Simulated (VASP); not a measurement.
# Cr (P6_3/mmc) in VASP: further runs

The runs below take Cr through single point, with PBE.

Program: VASP 6.6.1. These are calculated values, not measurements. Logs are shortened: lines on timing, memory, paths and dates and some standing lists are left out, and cuts for length are marked.

## (1) The cell of the first run

Symmetry: P6_3/mmc, No. 194, hexagonal system. Conventional cell: a = 2.359 Å, b = 2.359 Å, c = 4.158 Å, α = 90.00°, β = 90.00°, γ = 120.00°. Within 3.1 Å of Cr (site symmetry -6m2) lie 12 Cr at 2.36 to 2.49 Å.

## (2) Single point, PBE (volume scaled by 0.84)

The input, INCAR:

```
SYSTEM = Cr
PREC = Accurate
ENCUT = 520
EDIFF = 1E-6
ISMEAR = -1
SIGMA = 0.1
LREAL = .False.
LASPH = .True.
NELM = 80
ALGO = Normal
ISIF = 2
LWAVE = .False.
LCHARG = .False.
GGA = PE
NBANDS = 19
```

The input, KPOINTS:

```
Automatic mesh
0
Gamma
  17 17 9
  0 0 0
```

The input, POSCAR:

```
Cr
1.0
    2.3589526743      0.0000000000      0.0000000000
   -1.1794763372      2.0429129423      0.0000000000
    0.0000000000      0.0000000000      4.1581638924
Cr
2
Direct
    0.3333333333      0.6666666667      0.2500000000
    0.6666666667      0.3333333333      0.7500000000
```

Potentials or basis: VASP PAW PBE potentials, release 64 (Cr_pv).

On the command line:

```console
$ cat potpaw_PBE.64/Cr_pv/POTCAR > POTCAR
$ mpirun -np 1 vasp_std > vasp.out
```

OUTCAR:

```text
SYSTEM = Cr
   PREC = Accurate
   ENCUT = 520
   EDIFF = 1E-6
   ISMEAR = -1
   LREAL = .False.
   LASPH = .True.
   NELM = 80
   ISIF = 2
   GGA = PE

 ion  position               nearest neighbor table
   1  0.333  0.667  0.250-   2 2.49   2 2.49   2 2.49   2 2.49   2 2.49   2 2.49
   2  0.667  0.333  0.750-   1 2.49   1 2.49   1 2.49   1 2.49   1 2.49   1 2.49

  LATTYP: Found a hexagonal cell.
 ALAT       =     2.3589526743
 C/A-ratio  =     1.7627161145

  Lattice vectors:

 A1 = (   2.3589526743,   0.0000000000,   0.0000000000)
 A2 = (  -1.1794763372,   2.0429129423,   0.0000000000)
 A3 = (   0.0000000000,   0.0000000000,   4.1581638924)

Analysis of symmetry for initial positions (statically):
=====================================================================
 Subroutine PRICEL returns:
 Original cell was already a primitive cell.

 Routine SETGRP: Setting up the symmetry group for a
 hexagonal supercell.

 Subroutine GETGRP returns: Found 24 space group operations
 (whereof 12 operations were pure point group operations)
 out of a pool of 24 trial point group operations.

The static configuration has the point symmetry D_3d.
 The point group associated with its full space group is D_6h.

Analysis of symmetry for dynamics (positions and initial velocities):
=====================================================================
 Subroutine PRICEL returns:
 Original cell was already a primitive cell.

 Routine SETGRP: Setting up the symmetry group for a
 hexagonal supercell.

 Subroutine GETGRP returns: Found 24 space group operations
 (whereof 12 operations were pure point group operations)
 out of a pool of 24 trial point group operations.

The dynamic configuration has the point symmetry D_3d.
 The point group associated with its full space group is D_6h.

 Subroutine INISYM returns: Found 24 space group operations
 (whereof 12 operations are pure point group operations),
 and found     1 'primitive' translations

----------------------------------------------------------------------------------------

                                     Primitive cell

  volume of cell :      20.0388

  direct lattice vectors                    reciprocal lattice vectors
     2.358952674  0.000000000  0.000000000     0.423916940  0.244748560  0.000000000
    -1.179476337  2.042912942  0.000000000     0.000000000  0.489497119  0.000000000
     0.000000000  0.000000000  4.158163892     0.000000000  0.000000000  0.240490761

  length of vectors
     2.358952674  2.358952674  4.158163892     0.489497119  0.489497119  0.240490761

  position of ions in fractional coordinates (direct lattice)
     0.333333333  0.666666667  0.250000000
     0.666666667  0.333333333  0.750000000

  ion indices of the primitive-cell ions
   primitive index   ion index
                 1           1
                 2           2

----------------------------------------------------------------------------------------

 KPOINTS: Automatic mesh

Automatic generation of k-mesh.
 Grid dimensions read from file:
 generate k-points for:   17   17    9

 Generating k-lattice:

  Cartesian coordinates                     Fractional coordinates (reciprocal lattice)
     0.024936291  0.014396974  0.000000000     0.058823529  0.000000000  0.000000000
     0.000000000  0.028793948  0.000000000     0.000000000  0.058823529  0.000000000
     0.000000000  0.000000000  0.026721196     0.000000000  0.000000000  0.111111111

  Length of vectors
     0.028793948  0.028793948  0.026721196

  Shift w.r.t. Gamma in fractional coordinates (k-lattice)
     0.000000000  0.000000000  0.000000000

 Subroutine IBZKPT returns following result:
 ===========================================

 Found    165 irreducible k-points:

 Following reciprocal coordinates:
            Coordinates               Weight
  0.000000  0.000000  0.000000      1.000000
  0.058824  0.000000  0.000000      6.000000
  0.117647 -0.000000  0.000000      6.000000
  0.176471  0.000000  0.000000      6.000000
  0.235294 -0.000000  0.000000      6.000000
  0.294118  0.000000  0.000000      6.000000
[... 16 lines left out ...]
  0.411765  0.117647  0.000000     12.000000
  0.176471  0.176471  0.000000      6.000000
 [... further k-points ...]
   k-points           NKPTS =    165   k-points in BZ     NKDIM =    165   number of bands    NBANDS=     19
   number of dos      NEDOS =    301   number of ions     NIONS =      2
   total plane-waves  NPLWV =  10368
   dimension x,y,z NGX =    18 NGY =   18 NGZ =   32
   dimension x,y,z NGXF=    36 NGYF=   36 NGZF=   64
   ions per type =               2
   NGX,Y,Z   is equivalent  to a cutoff of  12.69, 12.69, 12.79 a.u.
   NGXF,Y,Z  is equivalent  to a cutoff of  25.37, 25.37, 25.59 a.u.
 SYSTEM =  Cr
   PREC   = accura    normal or accurate (medium, high low for compatibility)
   ISTART =      0    job   : 0-new  1-cont  2-samecut
   ICHARG =      2    charge: 1-file 2-atom 10-const
   ISPIN  =      1    spin polarized calculation?
   LNONCOLLINEAR =      F non collinear calculations
   LSORBIT =      F    spin-orbit coupling
   LASPH  =      T    aspherical Exc in radial PAW
   ENCUT  =  520.0 eV  38.22 Ry    6.18 a.u.   4.39  4.39  7.73*2*pi/ulx,y,z
   NELM   =     80;   NELMIN=  2; NELMDL= -5     # of ELM steps
   EDIFF  = 0.1E-05   stopping-criterion for ELM
   LREAL  =      F    real-space projection
   EDIFFG = 0.1E-04   stopping-criterion for IOM
   NSW    =      0    number of steps for IOM
   IBRION =     -1    ionic relax: 0-MD 1-quasi-New 2-CG
   NFREE  =      0    steps in history (QN), initial steepest desc. (CG)
   ISIF   =      2    stress and relaxation
   ISYM   =      2    0-nonsym 1-usesym 2-fastsym
   POTIM  = 0.5000    time-step for ionic-motion
   TEBEG  =    0.0;   TEEND  =   0.0 temperature during run
   PSTRESS=    0.0 pullay stress
   NELECT =      24.0000    total number of electrons
   NUPDOWN=      -1.0000    fix difference up-down
   EMIN   =  10.00;   EMAX   =-10.00  energy-range for DOS
   EFERMI =   0.00;   METHOD = LEGACY
   ISMEAR =    -1;   SIGMA  =   0.10  broadening in eV -4-tet -1-fermi 0-gaus
   EFERMI_NEDOS =   21; number of points for ismear=-14 and -15
   IALGO  =     38    algorithm
   IMIX   =      4    mixing-type and parameters
     AMIX     =   0.40;   BMIX     =  1.00
     AMIX_MAG =   1.60;   BMIX_MAG =  1.00
  volume/ion in A,a.u.               =      10.02        67.61
  Fermi-wavevector in a.u.,A,eV,Ry     =   1.738555  3.285392 41.124593  3.022572
  Thomas-Fermi vector in A             =   2.811565
   LORBIT       =      0    0 simple, 1 ext, 2 COOP (PROOUT), +10 PAW based schemes
   GGA     = PE    functional components
   LHFCALC =     F    Hartree Fock is set to
   AEXX    =    0.0000 exact exchange contribution
   IVDW    =     0    specifies the selected vdW correction
   LEPSILON=     F    determine dielectric tensor
   LRPA    =     F    only Hartree local field effects (RPA)
 non-spin polarized calculation
  energy-cutoff  :      520.00
  volume of cell :       20.04
 maximum number of plane-waves:       560
 NGX is ok and might be reduce to    18

 number of electron      23.9999993 magnetization

 Free energy of the ion-electron system (eV)
  ---------------------------------------------------
  ext. energy  EPLUGINS =         0.00000000
  ---------------------------------------------------
  free energy    TOTEN  =       -17.68569678 eV

  energy without entropy =      -17.59503054  energy(sigma->0) =      -17.64036366

 E-fermi :  12.9423     XC(G=0): -14.4949

 val. band max:       12.9354155211   @ k =   0.2353   0.1765   0.0000
 cond. band min:      12.9426056994   @ k =   0.0588   0.0000   0.1111
 fundamental gap:      0.0071901783
 Fermi energy:        12.9423420788

 k-point     1 :       0.0000    0.0000    0.0000
  band No.  band energies     occupation
      1     -30.5486      2.00000
      2     -29.3312      2.00000
      3     -29.2043      2.00000
      4     -29.2043      2.00000
      5     -29.0879      2.00000
      6     -29.0879      2.00000
[... 11 lines left out ...]
     18      15.6898      0.00000
     19      20.6040      0.00000

 k-point     2 :       0.0588    0.0000    0.0000
  band No.  band energies     occupation
      1     -30.5319      2.00000
      2     -29.3333      2.00000
      3     -29.2518      2.00000
      4     -29.2173      2.00000
      5     -29.1365      2.00000
      6     -29.0958      2.00000
[... 11 lines left out ...]
     18      16.2285      0.00000
     19      20.6082      0.00000

 k-point     3 :       0.1176   -0.0000    0.0000
  band No.  band energies     occupation
      1     -30.4834      2.00000
      2     -29.3879      2.00000
      3     -29.3401      2.00000
      4     -29.2738      2.00000
      5     -29.2540      2.00000
      6     -29.1191      2.00000
[... 11 lines left out ...]
     18      17.3288      0.00000
     19      20.6060      0.00000

 k-point     4 :       0.1765    0.0000    0.0000
  band No.  band energies     occupation
      1     -30.4071      2.00000
      2     -29.5938      2.00000
      3     -29.4766      2.00000
      4     -29.3530      2.00000
      5     -29.3082      2.00000
      6     -29.1554      2.00000
[... 11 lines left out ...]
     18      18.6123      0.00000
     19      20.6055      0.00000

 k-point     5 :       0.2353   -0.0000    0.0000
  band No.  band energies     occupation
      1     -30.3092      2.00000
      2     -29.8410      2.00000
      3     -29.7135      2.00000
      4     -29.3739      2.00000
      5     -29.3717      2.00000
      6     -29.2000      2.00000
[... 11 lines left out ...]
     18      19.9764      0.00000
     19      20.6047      0.00000
[... 334 lines left out ...]
      2     -30.1592      2.00000
      3     -30.0530      2.00000
      4     -29.5749      2.00000
      5     -29.4579      2.00000
      6     -29.3928      2.00000
[... 11 lines left out ...]
     18      20.6051      0.00000
     19      20.6079      0.00000

 k-point    22 :       0.3529    0.1176    0.0000
  band No.  band energies     occupation
      1     -30.4423      2.00000
      2     -30.2797      2.00000
      3     -29.9541      2.00000
      4     -29.6358      2.00000
      5     -29.5057      2.00000
      6     -29.4348      2.00000
[... 11 lines left out ...]
     18      20.6054      0.00000
     19      20.6074      0.00000

 k-point    23 :       0.4118    0.1176    0.0000
  band No.  band energies     occupation
      1     -30.5216      2.00000
      2     -30.3440      2.00000
      3     -29.8889      2.00000
      4     -29.6682      2.00000
      5     -29.5435      2.00000
      6     -29.4573      2.00000
[... 11 lines left out ...]
     18      20.6031      0.00000
     19      20.6068      0.00000

 k-point    24 :       0.1765    0.1765    0.0000
  band No.  band energies     occupation
      1     -30.1728      2.00000
      2     -30.0127      2.00000
      3     -30.0012      2.00000
      4     -29.4930      2.00000
      5     -29.4123      2.00000
      6     -29.3663      2.00000
[... 11 lines left out ...]
     18      20.6046      0.00000
     19      20.6082      0.00000

 [... further k-points ...]

------------------------ aborting loop because EDIFF is reached ----------------------------------------

  FORCE on cell =-STRESS in cart. coord.  units (eV):
  Direction    XX          YY          ZZ          XY          YZ          ZX
  --------------------------------------------------------------------------------------
  -------------------------------------------------------------------------------------
  Total        7.2573988      7.2573988      7.2335415     -0.0000000      0.0000000      0.0000000
  in kB      580.2576591    580.2576591    578.3501713     -0.0000000      0.0000000      0.0000000
  external PRESSURE =     579.6218298 kB  Pullay stress =       0.0000000 kB

 VOLUME and BASIS-vectors are now :
 -----------------------------------------------------------------------------
  energy-cutoff  :      520.00
  volume of cell :       20.04
      direct lattice vectors                 reciprocal lattice vectors
     2.358952674  0.000000000  0.000000000     0.423916940  0.244748560  0.000000000
    -1.179476337  2.042912942  0.000000000     0.000000000  0.489497119  0.000000000
     0.000000000  0.000000000  4.158163892     0.000000000  0.000000000  0.240490761

 POSITION                                       TOTAL-FORCE (eV/Angst)
 -----------------------------------------------------------------------------------
     -0.00000      1.36194      1.03954        -0.000000     -0.000000      0.000000
      1.17948      0.68097      3.11862         0.000000      0.000000      0.000000
 -----------------------------------------------------------------------------------
    total drift:                                0.000000     -0.000000      0.000000

  FREE ENERGIE OF THE ION-ELECTRON SYSTEM (eV)
  ---------------------------------------------------
  free  energy   TOTEN  =       -17.6856967767 eV

  energy  without entropy=      -17.5950305377  energy(sigma->0) =      -17.64036366
```

It took 25 s on 1 thread of Intel Xeon Platinum 8559C (Emerald Rapids), shared host; peak memory 0.16 GiB.

What came out:

* Free energy: -17.6857 eV
* Pressure: 58.0 GPa
* Band gap on the k mesh: zero (band 12 reaches 14.12 eV, above the bottom of band 13 at 12.49 eV)

Stress tensor (GPa, compression positive):
```
58.03  0.00  0.00
 0.00 58.03  0.00
 0.00  0.00 57.84
```

Levels at points of the mesh, in eV from the Fermi level:
```tsv
k point	band 10	band 11	band 12	band 13	band 14	band 15
(0.00, 0.00, 0.00)	-0.52	-0.52	-0.06	-0.06	0.23	1.23
```

Caveat: the cell differs from its parent crystal (volume scaled by 0.84); the run has no spin polarisation. Spin polarisation is off, so any magnetic state and its effect on volume and gap are missing.

## (3) Single point, PBE

This run uses another cell than the first one, of 10.97 Å³/atom, 1.095 times its volume.

The input, INCAR:

```
SYSTEM = Cr
PREC = Accurate
ENCUT = 520
EDIFF = 1E-7
ISMEAR = -1
SIGMA = 0.1
LREAL = .FALSE.
LASPH = .TRUE.
NELM = 60
ALGO = Normal
ISIF = 2
LWAVE = .FALSE.
LCHARG = .TRUE.
GGA = PE
LELF = .TRUE.
LVHAR = .TRUE.
NBANDS = 19
```

The input, KPOINTS:

```
Automatic mesh
0
G
  17 17 9
  0 0 0
```

The input, POSCAR:

```
Cr
1.0
    2.4262994230      0.0000000000      0.0000000000
   -1.2131497115      2.1012369375      0.0000000000
    0.0000000000      0.0000000000      4.3048677147
Cr
2
Direct
    0.3333333333      0.6666666667      0.2500000000
    0.6666666667      0.3333333333      0.7500000000
```

Potentials or basis: VASP PAW PBE potentials, release 64 (Cr_pv).

On the command line:

```console
$ cat potpaw_PBE.64/Cr_pv/POTCAR > POTCAR
$ mpirun -np 1 vasp_std > vasp.out
```

Run time: 28 s. Hardware: 1 thread of Intel Xeon Platinum 8559C (Emerald Rapids), shared host; peak memory 0.17 GiB.

Results (log left out):

```
Free energy            : -18.1523 eV
Pressure               : 22.7 GPa
Band gap on the k mesh : zero (band 12 reaches 12.54 eV, above the bottom of band 13 at 11.19 eV)
```

Levels at points of the mesh, in eV from the Fermi level:
```tsv
k point	band 9	band 10	band 11	band 12	band 13	band 14	band 15	band 16
(0.00, 0.00, 0.00)	-1.29	-0.42	-0.42	-0.05	-0.03	-0.03	1.14	1.14
```

Caveat: the run has no spin polarisation. Spin polarisation is off, so any magnetic state and its effect on volume and gap are missing.

## (4) Single point, PBE

The input, INCAR:

```
PREC = Accurate
ENCUT = 520
EDIFF = 1E-6
ISMEAR = -1
SIGMA = 0.1
LREAL = False
LASPH = True
NELM = 100
ALGO = Normal
ISIF = 2
LWAVE = False
LCHARG = False
GGA = PE
NBANDS = 19
```

The input, KPOINTS:

```
regular mesh
0
Gamma
  17 17 9
```

The input, POSCAR:

```
Cr
1.0
    2.4262994230      0.0000000000      0.0000000000
   -1.2131497115      2.1012369376      0.0000000000
    0.0000000000      0.0000000000      4.3048677147
Cr
2
Direct
    0.3333333333      0.6666666667      0.2500000000
    0.6666666667      0.3333333333      0.7500000000
```

On the command line:

```console
$ cat potpaw_PBE.64/Cr_pv/POTCAR > POTCAR
$ mpirun -np 1 vasp_std > vasp.out
```

Run time: 27 s. Hardware: 1 thread of Intel Xeon Platinum 8559C (Emerald Rapids), shared host; peak memory 0.17 GiB.

Results (log left out):

```
Free energy            : -18.1523 eV
Pressure               : 22.7 GPa
Band gap on the k mesh : zero (band 12 reaches 12.54 eV, above the bottom of band 13 at 11.19 eV)
```

Levels at points of the mesh, in eV from the Fermi level:
| k point | band 10 | band 11 | band 12 | band 13 | band 14 | band 15 |
| --- | --- | --- | --- | --- | --- | --- |
| (0.00, 0.00, 0.00) | -0.42 | -0.42 | -0.05 | -0.03 | -0.03 | 1.14 |

Caveat: the run has no spin polarisation.
